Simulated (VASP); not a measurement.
# SnO (P4/nmm) in VASP: single point with PBE

Aim: the single point of SnO with PBE.

All numbers are computed with VASP 6.6.1; they aren't measurements. Logs are shortened: lines on timing, memory, paths and dates and some standing lists are left out, and cuts for length are marked.

## 1. The cell of the first run

The structure is tetragonal, space group P4/nmm (No. 129). The conventional cell has a = 3.837 Å, b = 3.837 Å, c = 4.745 Å, α = 90.00°, β = 90.00°, γ = 90.00°. Within 2.9 Å of Sn (site symmetry 4mm) lie 4 O at 2.22 Å. O (site symmetry -4m2) has 4 Sn at 2.22 Å and 4 O at 2.71 Å within 2.9 Å.

## 2. Single point, PBE

INCAR

```
SYSTEM = SnO
  PREC = Accurate
  ENCUT = 600
  EDIFF = 1E-6
  ISMEAR = -1
  SIGMA = 0.02
  LREAL = .False.
  LASPH = .True.
  NELM = 120
  ALGO = Normal
  ISIF = 2
  LWAVE = .False.
  LCHARG = .False.
  GGA = PE
  NBANDS = 28
  GGA_COMPAT = .False.
```

KPOINTS

```
Automatic mesh
0
Gamma
  6 6 4
  0 0 0
```

POSCAR

```
SnO
1.0
    3.8365860000      0.0000000000      0.0000000000
    0.0000000000      3.8365860000      0.0000000000
    0.0000000000      0.0000000000      4.7454171160
Sn O
2 2
Direct
    0.5000000000      0.0000000000      0.2369000000
    0.0000000000      0.5000000000      0.7631000000
    0.0000000000      0.0000000000      0.0000000000
    0.5000000000      0.5000000000      0.0000000000
```

Potentials or basis: VASP PAW PBE potentials, release 64 (Sn_d, O).

The run is started by

```console
cat potpaw_PBE.64/Sn_d/POTCAR potpaw_PBE.64/O/POTCAR > POTCAR
mpirun -np 1 vasp_std > vasp.out
```

OUTCAR:

```text
SYSTEM = SnO
   PREC = Accurate
   ENCUT = 600
   EDIFF = 1E-6
   ISMEAR = -1
   LREAL = .False.
   LASPH = .True.
   NELM = 120
   ISIF = 2
   GGA = PE

 ion  position               nearest neighbor table
   1  0.500  0.000  0.237-   3 2.22   4 2.22   4 2.22   3 2.22   2 3.52   2 3.52   2 3.52   2 3.52
                             2 3.69   2 3.69   2 3.69   2 3.69
   2  0.000  0.500  0.763-   3 2.22   4 2.22   3 2.22   4 2.22   1 3.52   1 3.52   1 3.52   1 3.52
                             1 3.69   1 3.69   1 3.69   1 3.69
   3  0.000  0.000  0.000-   1 2.22   2 2.22   2 2.22   1 2.22
   4  0.500  0.500  0.000-   1 2.22   2 2.22   1 2.22   2 2.22

  LATTYP: Found a simple tetragonal cell.
 ALAT       =     3.8365860000
 C/A-ratio  =     1.2368853757

  Lattice vectors:

 A1 = (   3.8365860000,   0.0000000000,   0.0000000000)
 A2 = (   0.0000000000,   3.8365860000,   0.0000000000)
 A3 = (   0.0000000000,   0.0000000000,   4.7454171160)

Analysis of symmetry for initial positions (statically):
=====================================================================
 Subroutine PRICEL returns:
 Original cell was already a primitive cell.

 Routine SETGRP: Setting up the symmetry group for a
 simple tetragonal supercell.

 Subroutine GETGRP returns: Found 16 space group operations
 (whereof  8 operations were pure point group operations)
 out of a pool of 16 trial point group operations.

The static configuration has the point symmetry D_2d.
 The point group associated with its full space group is D_4h.

Analysis of symmetry for dynamics (positions and initial velocities):
=====================================================================
 Subroutine PRICEL returns:
 Original cell was already a primitive cell.

 Routine SETGRP: Setting up the symmetry group for a
 simple tetragonal supercell.

 Subroutine GETGRP returns: Found 16 space group operations
 (whereof  8 operations were pure point group operations)
 out of a pool of 16 trial point group operations.

The dynamic configuration has the point symmetry D_2d.
 The point group associated with its full space group is D_4h.

 Subroutine INISYM returns: Found 16 space group operations
 (whereof  8 operations are pure point group operations),
 and found     1 'primitive' translations

----------------------------------------------------------------------------------------

                                     Primitive cell

  volume of cell :      69.8497

  direct lattice vectors                    reciprocal lattice vectors
[... 91 lines left out ...]
   EDIFF  = 0.1E-05   stopping-criterion for ELM
   LREAL  =      F    real-space projection
   EDIFFG = 0.1E-04   stopping-criterion for IOM
   NSW    =      0    number of steps for IOM
   IBRION =     -1    ionic relax: 0-MD 1-quasi-New 2-CG
   NFREE  =      0    steps in history (QN), initial steepest desc. (CG)
   ISIF   =      2    stress and relaxation
   ISYM   =      2    0-nonsym 1-usesym 2-fastsym
   POTIM  = 0.5000    time-step for ionic-motion
   TEBEG  =    0.0;   TEEND  =   0.0 temperature during run
   PSTRESS=    0.0 pullay stress
   NELECT =      40.0000    total number of electrons
   NUPDOWN=      -1.0000    fix difference up-down
   EMIN   =  10.00;   EMAX   =-10.00  energy-range for DOS
   EFERMI =   0.00;   METHOD = LEGACY
   ISMEAR =    -1;   SIGMA  =   0.02  broadening in eV -4-tet -1-fermi 0-gaus
   EFERMI_NEDOS =   21; number of points for ismear=-14 and -15
   IALGO  =     38    algorithm
   IMIX   =      4    mixing-type and parameters
     AMIX     =   0.40;   BMIX     =  1.00
     AMIX_MAG =   1.60;   BMIX_MAG =  1.00
  volume/ion in A,a.u.               =      17.46       117.84
  Fermi-wavevector in a.u.,A,eV,Ry     =   1.359482  2.569048 25.146163  1.848191
  Thomas-Fermi vector in A             =   2.486226
   LORBIT       =      0    0 simple, 1 ext, 2 COOP (PROOUT), +10 PAW based schemes
   GGA     = PE    functional components
   LHFCALC =     F    Hartree Fock is set to
   AEXX    =    0.0000 exact exchange contribution
   IVDW    =     0    specifies the selected vdW correction
   LEPSILON=     F    determine dielectric tensor
   LRPA    =     F    only Hartree local field effects (RPA)
 non-spin polarized calculation
  energy-cutoff  :      600.00
  volume of cell :       69.85
 maximum number of plane-waves:      2347
 NGX is ok and might be reduce to    32

 number of electron      40.0000015 magnetization

 Free energy of the ion-electron system (eV)
  ---------------------------------------------------
  ext. energy  EPLUGINS =         0.00000000
  ---------------------------------------------------
  free energy    TOTEN  =       -22.66481692 eV

  energy without entropy =      -22.66478640  energy(sigma->0) =      -22.66480166

 E-fermi :   7.2149     XC(G=0): -10.2744

 val. band max:        7.1021407397   @ k =   0.0000   0.0000   0.0000
 cond. band min:       7.3255023796   @ k =   0.5000   0.5000   0.0000
 fundamental gap:      0.2233616399
 Fermi energy:         7.2149409825

 k-point     1 :       0.0000    0.0000    0.0000
  band No.  band energies     occupation
      1     -14.8352      2.00000
      2     -14.3837      2.00000
      3     -14.3837      2.00000
      4     -14.3661      2.00000
      5     -14.3339      2.00000
      6     -14.3322      2.00000
[... 733 lines left out ...]
     27      16.2214      0.00000
     28      16.2214      0.00000

 [... further k-points ...]

------------------------ aborting loop because EDIFF is reached ----------------------------------------

  FORCE on cell =-STRESS in cart. coord.  units (eV):
  Direction    XX          YY          ZZ          XY          YZ          ZX
  --------------------------------------------------------------------------------------
  -------------------------------------------------------------------------------------
  Total        1.8357647      1.8357647      2.2225157      0.0000000      0.0000000      0.0000000
  in kB       42.1078748     42.1078748     50.9789819      0.0000000      0.0000000      0.0000000
  external PRESSURE =      45.0649105 kB  Pullay stress =       0.0000000 kB

 VOLUME and BASIS-vectors are now :
 -----------------------------------------------------------------------------
  energy-cutoff  :      600.00
  volume of cell :       69.85
      direct lattice vectors                 reciprocal lattice vectors
     3.836586000  0.000000000  0.000000000     0.260648399  0.000000000  0.000000000
     0.000000000  3.836586000  0.000000000     0.000000000  0.260648399  0.000000000
     0.000000000  0.000000000  4.745417116     0.000000000  0.000000000  0.210729631

 POSITION                                       TOTAL-FORCE (eV/Angst)
 -----------------------------------------------------------------------------------
      1.91829      0.00000      1.12419        -0.000000      0.000000      0.692323
      0.00000      1.91829      3.62123        -0.000000      0.000000     -0.692323
      0.00000      0.00000      0.00000        -0.000000      0.000000      0.000000
      1.91829      1.91829      0.00000         0.000000      0.000000      0.000000
 -----------------------------------------------------------------------------------
    total drift:                                0.000000     -0.000000     -0.000000

  FREE ENERGIE OF THE ION-ELECTRON SYSTEM (eV)
  ---------------------------------------------------
  free  energy   TOTEN  =       -22.6648169194 eV

  energy  without entropy=      -22.6647863986  energy(sigma->0) =      -22.66480166
```

Run time: 66 s. Hardware: 1 thread of Intel Xeon 8481C, shared host; peak memory 0.22 GiB.

Results:

```
Free energy            : -22.6648 eV
Pressure               : 4.5 GPa
Largest force          : 0.692 eV/Å
Band gap on the k mesh : 0.22 eV (least direct gap 1.93 eV)
```

Forces on the atoms (eV/Å):
```
Sn   0.000  0.000  0.692
Sn   0.000  0.000 -0.692
O    0.000  0.000  0.000
O    0.000  0.000  0.000
```

Levels at points of the mesh, in eV from the valence-band top:
```
           k point  band 17  band 18  band 19  band 20  band 21  band 22  band 23  band 24
(0.00, 0.00, 0.00)    -3.39    -3.21    -3.21     0.00     2.13     4.56     4.77     4.77
(0.50, 0.00, 0.00)    -4.85    -4.85    -2.54    -2.54     3.39     3.39     5.99     5.99
(0.50, 0.50, 0.00)    -2.54    -2.54    -1.71    -1.71     0.22     0.22     4.72     4.72
(0.00, 0.00, 0.50)    -3.23    -3.23    -2.94    -1.95     1.59     3.02     3.02     3.61
(0.50, 0.00, 0.50)    -4.81    -4.81    -1.58    -1.58     2.78     2.78     5.46     5.46
(0.50, 0.50, 0.50)    -2.58    -2.58    -2.54    -2.54     2.55     2.55     4.29     4.29
```

Caveat: the cell stands under pressure; semilocal functionals underestimate gaps, and a narrow one can read as zero; spin-orbit coupling is left out, which moves the levels of the heavy elements.
